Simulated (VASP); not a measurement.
# BN (P6_3/mmc) in VASP: further runs, part 2 of 2

VASP 6.6.1. The steps go on from the part before.

### Step 3. Electric field gradients, PBE

Contents of INCAR:

```
SYSTEM = BN
  PREC = Accurate
  ENCUT = 520
  EDIFF = 1E-8
  ISMEAR = -5
  SIGMA = 0.1
  LREAL = .FALSE.
  LASPH = .TRUE.
  NELM = 120
  ALGO = Normal
  ISIF = 2
  LWAVE = .FALSE.
  LCHARG = .FALSE.
  GGA = PE
  LEFG = .TRUE.
  NBANDS = 16
  GGA_COMPAT = .FALSE.
```

Contents of KPOINTS:

```
regular mesh
0
G
  14 14 4
  0 0 0
```

Contents of POSCAR:

```
BN
1.0
    2.5016395345      0.0000000000      0.0000000000
   -1.2508197673      2.1664833880      0.0000000000
    0.0000000000      0.0000000000      7.3693201700
B N
2 2
Direct
    0.6666666667      0.3333333333      0.7500000000
    0.3333333333      0.6666666667      0.2500000000
    0.0000000000      0.0000000000      0.7500000000
    0.0000000000      0.0000000000      0.2500000000
```

Potentials or basis: VASP PAW PBE potentials, release 64 (B, N).

Launch:

```sh
$ cat potpaw_PBE.64/B/POTCAR potpaw_PBE.64/N/POTCAR > POTCAR
$ mpirun -np 1 vasp_std > vasp.out
```

OUTCAR:

```text
SYSTEM = BN
   PREC = Accurate
   ENCUT = 520
   EDIFF = 1E-8
   ISMEAR = -5
   LREAL = .FALSE.
   LASPH = .TRUE.
   NELM = 120
   ISIF = 2
   GGA = PE

 ion  position               nearest neighbor table
   1  0.667  0.333  0.750-   3 1.44   3 1.44   3 1.44
   2  0.333  0.667  0.250-   4 1.44   4 1.44   4 1.44
   3  0.000  0.000  0.750-   1 1.44   1 1.44   1 1.44
   4  0.000  0.000  0.250-   2 1.44   2 1.44   2 1.44

  LATTYP: Found a hexagonal cell.
 ALAT       =     2.5016395345
 C/A-ratio  =     2.9457961742

  Lattice vectors:

 A1 = (   2.5016395345,   0.0000000000,   0.0000000000)
 A2 = (  -1.2508197673,   2.1664833880,   0.0000000000)
 A3 = (   0.0000000000,   0.0000000000,   7.3693201700)

Analysis of symmetry for initial positions (statically):
=====================================================================
 Subroutine PRICEL returns:
 Original cell was already a primitive cell.

 Routine SETGRP: Setting up the symmetry group for a
 hexagonal supercell.

 Subroutine GETGRP returns: Found 24 space group operations
 (whereof 12 operations were pure point group operations)
 out of a pool of 24 trial point group operations.

The static configuration has the point symmetry D_3d.
 The point group associated with its full space group is D_6h.

Analysis of symmetry for dynamics (positions and initial velocities):
=====================================================================
 Subroutine PRICEL returns:
 Original cell was already a primitive cell.

 Routine SETGRP: Setting up the symmetry group for a
 hexagonal supercell.

 Subroutine GETGRP returns: Found 24 space group operations
 (whereof 12 operations were pure point group operations)
 out of a pool of 24 trial point group operations.

The dynamic configuration has the point symmetry D_3d.
 The point group associated with its full space group is D_6h.

 Subroutine INISYM returns: Found 24 space group operations
 (whereof 12 operations are pure point group operations),
 and found     1 'primitive' translations

----------------------------------------------------------------------------------------

                                     Primitive cell

  volume of cell :      39.9400

  direct lattice vectors                    reciprocal lattice vectors
     2.501639535  0.000000000  0.000000000     0.399737846  0.230788753  0.000000000
    -1.250819767  2.166483388  0.000000000     0.000000000  0.461577506  0.000000000
     0.000000000  0.000000000  7.369320170     0.000000000  0.000000000  0.135697727

  length of vectors
     2.501639535  2.501639535  7.369320170     0.461577506  0.461577506  0.135697727

  position of ions in fractional coordinates (direct lattice)
     0.666666667  0.333333333  0.750000000
     0.333333333  0.666666667  0.250000000
     0.000000000  0.000000000  0.750000000
     0.000000000  0.000000000  0.250000000

  ion indices of the primitive-cell ions
   primitive index   ion index
                 1           1
                 2           2
                 3           3
[... 87 lines left out ...]
   NUPDOWN=      -1.0000    fix difference up-down
   EMIN   =  10.00;   EMAX   =-10.00  energy-range for DOS
   EFERMI =   0.00;   METHOD = LEGACY
   ISMEAR =    -5;   SIGMA  =   0.10  broadening in eV -4-tet -1-fermi 0-gaus
   EFERMI_NEDOS =   21; number of points for ismear=-14 and -15
   IALGO  =     38    algorithm
   IMIX   =      4    mixing-type and parameters
     AMIX     =   0.40;   BMIX     =  1.00
     AMIX_MAG =   1.60;   BMIX_MAG =  1.00
  volume/ion in A,a.u.               =       9.98        67.38
  Fermi-wavevector in a.u.,A,eV,Ry     =   1.206829  2.280576 19.816010  1.456436
  Thomas-Fermi vector in A             =   2.342484
   LORBIT       =      0    0 simple, 1 ext, 2 COOP (PROOUT), +10 PAW based schemes
   GGA     = PE    functional components
   LHFCALC =     F    Hartree Fock is set to
   AEXX    =    0.0000 exact exchange contribution
   IVDW    =     0    specifies the selected vdW correction
   LEPSILON=     F    determine dielectric tensor
   LRPA    =     F    only Hartree local field effects (RPA)
 non-spin polarized calculation
 Fermi weights with tetrahedron method with Bloechl corrections
  energy-cutoff  :      520.00
  volume of cell :       39.94
 maximum number of plane-waves:      1095
 NGX is ok and might be reduce to    20

 number of electron      15.9999999 magnetization

 Free energy of the ion-electron system (eV)
  ---------------------------------------------------
  ext. energy  EPLUGINS =         0.00000000
  ---------------------------------------------------
  free energy    TOTEN  =       -35.17321637 eV

  energy without entropy =      -35.17321637  energy(sigma->0) =      -35.17321637

 E-fermi :   1.7453     XC(G=0):  -9.3868

 val. band max:        1.7106281094   @ k =   0.3571   0.2857   0.0000
 cond. band min:       5.6149844434   @ k =   0.5000  -0.0000   0.0000
 fundamental gap:      3.9043563340
 Fermi energy:         1.7453243911

 k-point     1 :       0.0000    0.0000    0.0000
  band No.  band energies     occupation
      1     -16.2417      2.00000
      2     -16.1152      2.00000
      3      -4.3442      2.00000
      4      -3.1067      2.00000
      5       0.1701      2.00000
      6       0.1701      2.00000
[... 433 lines left out ...]
      3      -6.5743      2.00000
      4      -6.5019      2.00000
      5      -5.4593      2.00000
      6      -5.4025      2.00000
[... 8 lines left out ...]
     15      16.6198      0.00000
     16      17.2543      0.00000

 [... further k-points ...]
[... 5 lines left out ...]
  --------------------------------------------------------------------------------------
  -------------------------------------------------------------------------------------
  Total        0.9949874      0.9949874      0.3726723     -0.0000000      0.0000000      0.0000000
  in kB       39.9135768     39.9135768     14.9496219     -0.0000000      0.0000000      0.0000000
  external PRESSURE =      31.5922585 kB  Pullay stress =       0.0000000 kB

 VOLUME and BASIS-vectors are now :
 -----------------------------------------------------------------------------
  energy-cutoff  :      520.00
  volume of cell :       39.94
      direct lattice vectors                 reciprocal lattice vectors
     2.501639535  0.000000000  0.000000000     0.399737846  0.230788753  0.000000000
    -1.250819767  2.166483388  0.000000000     0.000000000  0.461577506  0.000000000
     0.000000000  0.000000000  7.369320170     0.000000000  0.000000000  0.135697727

 POSITION                                       TOTAL-FORCE (eV/Angst)
 -----------------------------------------------------------------------------------
      1.25082      0.72216      5.52699        -0.000000     -0.000000     -0.000000
     -0.00000      1.44432      1.84233         0.000000      0.000000     -0.000000
      0.00000      0.00000      5.52699        -0.000000     -0.000000      0.000000
      0.00000      0.00000      1.84233        -0.000000     -0.000000      0.000000
 -----------------------------------------------------------------------------------
    total drift:                               -0.000000      0.000000      0.000000

  FREE ENERGIE OF THE ION-ELECTRON SYSTEM (eV)
  ---------------------------------------------------
  free  energy   TOTEN  =       -35.1732163734 eV

  energy  without entropy=      -35.1732163734  energy(sigma->0) =      -35.17321637

 Electric field gradients (V/A^2)
---------------------------------------------------------------------
 ion       V_xx      V_yy      V_zz      V_xy      V_xz      V_yz
---------------------------------------------------------------------
   1     -17.411   -17.411    34.822    -0.000    -0.000     0.000
   2     -17.411   -17.411    34.822    -0.000     0.000    -0.000
   3      -1.373    -1.372     2.745     0.001     0.000    -0.000
   4      -1.373    -1.372     2.745     0.001    -0.000     0.000
---------------------------------------------------------------------

 Electric field gradients after diagonalization (V/A^2)
 (convention: |V_zz| > |V_xx| > |V_yy|)
----------------------------------------------------------------------
 ion       V_xx      V_yy      V_zz     asymmetry (V_yy - V_xx)/ V_zz
----------------------------------------------------------------------
   1     -17.411   -17.411    34.822       0.000
   2     -17.411   -17.411    34.822       0.000
   3      -1.373    -1.371     2.745       0.001
   4      -1.373    -1.371     2.745       0.001
----------------------------------------------------------------------

           NMR quadrupolar parameters

 Cq : quadrupolar parameter    Cq=e*Q*V_zz/h
 eta: asymmetry parameters     (V_yy - V_xx)/ V_zz
 Q  : nuclear electric quadrupole moment in mb (millibarn)
----------------------------------------------------------------------
 ion       Cq(MHz)       eta       Q (mb)
----------------------------------------------------------------------
   1       0.084       0.000       1.000
   2       0.084       0.000       1.000
   3       0.007       0.001       1.000
   4       0.007       0.001       1.000
----------------------------------------------------------------------
```

OSZICAR:

```text
N       E                     dE             d eps       ncg     rms          rms(c)
DAV:   1     0.513342715939E+02    0.51334E+02   -0.78648E+03  2312   0.914E+02
DAV:   2    -0.353481404148E+02   -0.86682E+02   -0.79462E+02  3272   0.220E+02
DAV:   3    -0.388650242600E+02   -0.35169E+01   -0.34990E+01  2984   0.439E+01
DAV:   4    -0.388920973505E+02   -0.27073E-01   -0.27068E-01  2872   0.427E+00
DAV:   5    -0.388923990058E+02   -0.30166E-03   -0.30165E-03  2904   0.426E-01    0.113E+01
DAV:   6    -0.355695323763E+02    0.33229E+01   -0.53641E+00  2976   0.176E+01    0.509E+00
DAV:   7    -0.352633276701E+02    0.30620E+00   -0.64897E-01  3056   0.559E+00    0.318E+00
DAV:   8    -0.351758216110E+02    0.87506E-01   -0.26131E-01  3024   0.337E+00    0.489E-01
DAV:   9    -0.351716586590E+02    0.41630E-02   -0.16960E-02  2680   0.103E+00    0.200E-01
DAV:  10    -0.351730429606E+02   -0.13843E-02   -0.16028E-03  2608   0.306E-01    0.363E-02
DAV:  11    -0.351731966776E+02   -0.15372E-03   -0.13286E-04  2872   0.894E-02    0.285E-02
DAV:  12    -0.351732160081E+02   -0.19330E-04   -0.39619E-05  2528   0.423E-02    0.303E-03
DAV:  13    -0.351732162150E+02   -0.20687E-06   -0.96674E-07  3208   0.774E-03    0.107E-03
DAV:  14    -0.351732163736E+02   -0.15854E-06   -0.20268E-07  2472   0.319E-03    0.334E-04
DAV:  15    -0.351732163734E+02    0.13483E-09   -0.18946E-09  2592   0.440E-04
   1 F= -.35173216E+02 E0= -.35173216E+02  d E =0.000000E+00
```

stdout:

```text
POSCAR found type information on POSCAR B N
 POSCAR found :  2 types and       4 ions
 scaLAPACK will be used
 LDA part: xc-table for (Slater+PW92), standard interpolation
 POSCAR, INCAR and KPOINTS ok, starting setup
 FFT: planning ... GRIDC
 FFT: planning ... GRID_SOFT
 FFT: planning ... GRID
 WAVECAR not read
 entering main loop
ion   1

ion   2

ion   3

ion   4
```

Wall time 40 s (1 thread of Intel Xeon (Emerald Rapids), shared host); peak memory 0.18 GiB.

What came out:

```yaml
Free_energy: -35.1732 eV
Pressure: 3.2 GPa
Band_gap_on_the_k_mesh: 3.90 eV (least direct gap 4.30 eV)
Largest_electric_field_gradient_by_atom: B +34.8; N +2.7 V/Å²
```

Electric field gradients, principal values (V/Å²):
```tsv
atom	least	middle	greatest (by size)
1 B	-17.411	-17.411	34.822
2 B	-17.411	-17.411	34.822
3 N	-1.371	-1.373	2.745
4 N	-1.371	-1.373	2.745
```

Caveat: the cell stands under pressure; without QUAD_EFG the Cq values of the log hold for a quadrupole moment of 1 mb, not for the nuclei; this functional lacks dispersion, which binds layers or chains, so the pressure and a relaxed spacing across them are unreliable. A k mesh can miss the band edges.
